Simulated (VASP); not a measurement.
# Sb (Pm-3m) in VASP: single point with r2SCAN

Aim: the single point of Sb with r2SCAN.

Everything below comes from runs of VASP 6.6.1. Logs are shortened: lines on timing, memory, paths and dates and some standing lists are left out, and cuts for length are marked.

## 1. The cell of the first run

The structure is cubic, space group Pm-3m (No. 221). Conventional cell: a = 3.061 Å, b = 3.061 Å, c = 3.061 Å, α = 90.00°, β = 90.00°, γ = 90.00°. Sb (site symmetry m-3m) has 6 Sb at 3.06 Å within 4.0 Å.

This isn't the form of Sb at room conditions, which is rhombohedral.

## 2. Single point, r2SCAN

POSCAR reads:

```
Sb
1.0
    3.0614262606      0.0000000000      0.0000000000
    0.0000000000      3.0614262606      0.0000000000
    0.0000000000      0.0000000000      3.0614262606
Sb
1
Direct
    0.0000000000      0.0000000000      0.0000000000
```

INCAR.step1 reads:

```
SYSTEM = Sb
ALGO = Normal
EDIFF = 1E-5
ENCUT = 550
GGA = PE
GGA_COMPAT = .False.
ISMEAR = 0
LASPH = .True.
LCHARG = .False.
LREAL = .False.
LWAVE = .True.
NBANDS = 8
NELM = 120
PREC = Accurate
SIGMA = 0.1
```

INCAR.step2 reads:

```
SYSTEM = Sb
ALGO = Normal
EDIFF = 1E-6
ENCUT = 550
GGA_COMPAT = .False.
ISIF = 2
ISMEAR = 0
ISTART = 1
LASPH = .True.
LCHARG = .False.
LMIXTAU = .True.
LREAL = .False.
LWAVE = .False.
METAGGA = R2SCAN
NBANDS = 8
NELM = 120
PREC = Accurate
SIGMA = 0.1
```

KPOINTS reads:

```
k-points
0
Gamma
  14 14 14
  0 0 0
```

Potentials or basis: VASP PAW PBE potentials, release 64 (Sb).

Command:

```
$ cat potpaw_PBE.64/Sb/POTCAR > POTCAR
$ cp INCAR.step1 INCAR
$ mpirun -np 1 vasp_std > vasp.out
$ cp INCAR.step2 INCAR
$ mpirun -np 1 vasp_std > vasp.out
```

OUTCAR:

```text
SYSTEM = Sb
   EDIFF = 1E-6
   ENCUT = 550
   ISIF = 2
   ISMEAR = 0
   ISTART = 1
   LASPH = .True.
   LREAL = .False.
   METAGGA = R2SCAN
   NELM = 120
   PREC = Accurate

 ion  position               nearest neighbor table
   1  0.000  0.000  0.000-

  LATTYP: Found a simple cubic cell.
 ALAT       =     3.0614262606

  Lattice vectors:

 A1 = (   3.0614262606,   0.0000000000,   0.0000000000)
 A2 = (   0.0000000000,   3.0614262606,   0.0000000000)
 A3 = (   0.0000000000,   0.0000000000,   3.0614262606)

Analysis of symmetry for initial positions (statically):
=====================================================================
 Subroutine PRICEL returns:
 Original cell was already a primitive cell.

 Routine SETGRP: Setting up the symmetry group for a
 simple cubic supercell.

 Subroutine GETGRP returns: Found 48 space group operations
 (whereof 48 operations were pure point group operations)
 out of a pool of 48 trial point group operations.

The static configuration has the point symmetry O_h .

Analysis of symmetry for dynamics (positions and initial velocities):
=====================================================================
 Subroutine PRICEL returns:
 Original cell was already a primitive cell.

 Routine SETGRP: Setting up the symmetry group for a
 simple cubic supercell.

 Subroutine GETGRP returns: Found 48 space group operations
 (whereof 48 operations were pure point group operations)
 out of a pool of 48 trial point group operations.

The dynamic configuration has the point symmetry O_h .

 Subroutine INISYM returns: Found 48 space group operations
 (whereof 48 operations are pure point group operations),
 and found     1 'primitive' translations

----------------------------------------------------------------------------------------

                                     Primitive cell

  volume of cell :      28.6927

  direct lattice vectors                    reciprocal lattice vectors
     3.061426261  0.000000000  0.000000000     0.326645137  0.000000000  0.000000000
     0.000000000  3.061426261  0.000000000     0.000000000  0.326645137  0.000000000
     0.000000000  0.000000000  3.061426261     0.000000000  0.000000000  0.326645137

  length of vectors
     3.061426261  3.061426261  3.061426261     0.326645137  0.326645137  0.326645137

  position of ions in fractional coordinates (direct lattice)
     0.000000000  0.000000000  0.000000000

[... 76 lines left out ...]
   LREAL  =      F    real-space projection
   EDIFFG = 0.1E-04   stopping-criterion for IOM
   NSW    =      0    number of steps for IOM
   IBRION =     -1    ionic relax: 0-MD 1-quasi-New 2-CG
   NFREE  =      0    steps in history (QN), initial steepest desc. (CG)
   ISIF   =      2    stress and relaxation
   ISYM   =      2    0-nonsym 1-usesym 2-fastsym
   POTIM  = 0.5000    time-step for ionic-motion
   TEBEG  =    0.0;   TEEND  =   0.0 temperature during run
   PSTRESS=    0.0 pullay stress
   NELECT =       5.0000    total number of electrons
   NUPDOWN=      -1.0000    fix difference up-down
   EMIN   =  10.00;   EMAX   =-10.00  energy-range for DOS
   EFERMI =   0.00;   METHOD = LEGACY
   ISMEAR =     0;   SIGMA  =   0.10  broadening in eV -4-tet -1-fermi 0-gaus
   EFERMI_NEDOS =   21; number of points for ismear=-14 and -15
   IALGO  =     38    algorithm
   IMIX   =      4    mixing-type and parameters
     AMIX     =   0.40;   BMIX     =  1.00
     AMIX_MAG =   1.60;   BMIX_MAG =  1.00
  volume/ion in A,a.u.               =      28.69       193.63
  Fermi-wavevector in a.u.,A,eV,Ry     =   0.914410  1.727985 11.376455  0.836146
  Thomas-Fermi vector in A             =   2.039034
   LORBIT       =      0    0 simple, 1 ext, 2 COOP (PROOUT), +10 PAW based schemes
   METAGGA = R2SCAN    functional components
   LHFCALC =     F    Hartree Fock is set to
   AEXX    =    0.0000 exact exchange contribution
   IVDW    =     0    specifies the selected vdW correction
   LEPSILON=     F    determine dielectric tensor
   LRPA    =     F    only Hartree local field effects (RPA)
 non-spin polarized calculation
 Gauss-broadening in eV      SIGMA  =   0.10
  energy-cutoff  :      550.00
  volume of cell :       28.69
 maximum number of plane-waves:       861
 NGX is ok and might be reduce to    24

 number of electron       4.9999999 magnetization

 Free energy of the ion-electron system (eV)
  ---------------------------------------------------
  ext. energy  EPLUGINS =         0.00000000
  ---------------------------------------------------
  free energy    TOTEN  =       -25.64156545 eV

  energy without entropy =      -25.63827727  energy(sigma->0) =      -25.63992136

 E-fermi :   7.5338     XC(G=0): -10.2828

 val. band max:        7.5222066602   @ k =   0.5000   0.2857   0.2857
 cond. band min:       7.5424015596   @ k =   0.2857   0.2143   0.0000
 fundamental gap:      0.0201948994
 Fermi energy:         7.5337531693

 k-point     1 :       0.0000    0.0000    0.0000
  band No.  band energies     occupation
      1      -5.7286      2.00000
      2      11.1098      0.00000
      3      11.1098      0.00000
      4      11.1098      0.00000
      5      14.8449      0.00000
      6      14.8449      0.00000
      7      16.9676      0.00000
      8      26.2362      0.00000
[... 243 lines left out ...]
 k-point    24 :       0.3571    0.2143    0.0000
  band No.  band energies     occupation
      1      -3.1316      2.00000
      2       3.6682      2.00000
      3       8.0642      0.00000
      4      13.5123      0.00000
      5      15.1243      0.00000
      6      17.8036      0.00000
      7      21.2349      0.00000
      8      21.5394      0.00000

 [... further k-points ...]

------------------------ aborting loop because EDIFF is reached ----------------------------------------

  FORCE on cell =-STRESS in cart. coord.  units (eV):
  Direction    XX          YY          ZZ          XY          YZ          ZX
  --------------------------------------------------------------------------------------
  -------------------------------------------------------------------------------------
  Total        0.2873797      0.2873797      0.2873797      0.0000000      0.0000000     -0.0000000
  in kB       16.0470536     16.0470536     16.0470536      0.0000000      0.0000000     -0.0000000
  external PRESSURE =      16.0470536 kB  Pullay stress =       0.0000000 kB

 VOLUME and BASIS-vectors are now :
 -----------------------------------------------------------------------------
  energy-cutoff  :      550.00
  volume of cell :       28.69
      direct lattice vectors                 reciprocal lattice vectors
     3.061426261  0.000000000  0.000000000     0.326645137  0.000000000  0.000000000
     0.000000000  3.061426261  0.000000000     0.000000000  0.326645137  0.000000000
     0.000000000  0.000000000  3.061426261     0.000000000  0.000000000  0.326645137

 POSITION                                       TOTAL-FORCE (eV/Angst)
 -----------------------------------------------------------------------------------
      0.00000      0.00000      0.00000         0.000000      0.000000      0.000000
 -----------------------------------------------------------------------------------
    total drift:                                0.000000     -0.000000      0.000000

  FREE ENERGIE OF THE ION-ELECTRON SYSTEM (eV)
  ---------------------------------------------------
  free  energy   TOTEN  =       -25.6415654512 eV

  energy  without entropy=      -25.6382772748  energy(sigma->0) =      -25.63992136
```

OSZICAR.step1:

```text
N       E                     dE             d eps       ncg     rms          rms(c)
DAV:   1     0.604823286658E+01    0.60482E+01   -0.17139E+03  1928   0.429E+02
DAV:   2    -0.395991569844E+01   -0.10008E+02   -0.94325E+01  2728   0.558E+01
DAV:   3    -0.408003979042E+01   -0.12012E+00   -0.11974E+00  2304   0.673E+00
DAV:   4    -0.408054353793E+01   -0.50375E-03   -0.50372E-03  2856   0.521E-01
DAV:   5    -0.408054567409E+01   -0.21362E-05   -0.21358E-05  2368   0.215E-02    0.208E+00
DAV:   6    -0.408286977144E+01   -0.23241E-02   -0.57903E-04  2704   0.183E-01    0.125E+00
DAV:   7    -0.408452629530E+01   -0.16565E-02   -0.15165E-03  2056   0.287E-01    0.752E-02
DAV:   8    -0.408458134128E+01   -0.55046E-04   -0.60550E-05  2624   0.533E-02    0.602E-03
DAV:   9    -0.408458444932E+01   -0.31080E-05   -0.31415E-06  2112   0.111E-02
   1 F= -.40845844E+01 E0= -.40827438E+01  d E =-.368135E-02
```

Run time: 56 s. Hardware: 1 thread of Intel Xeon 8481C, shared host; peak memory 0.16 GiB.

Results:

```
Free energy            : -25.6416 eV
Pressure               : 1.6 GPa
Band gap on the k mesh : zero (an odd number of electrons rules out a gap without spin polarisation)
```

Caveat: the PAW data sets were made with another functional, which shifts forces and pressure a little; spin-orbit coupling is left out, which moves the levels of the heavy elements; an odd number of electrons without spin polarisation forces a metal; a magnetic or distorted state may lie lower.

The gap in the log of VASP goes by the Fermi energy; the results here count the filled bands.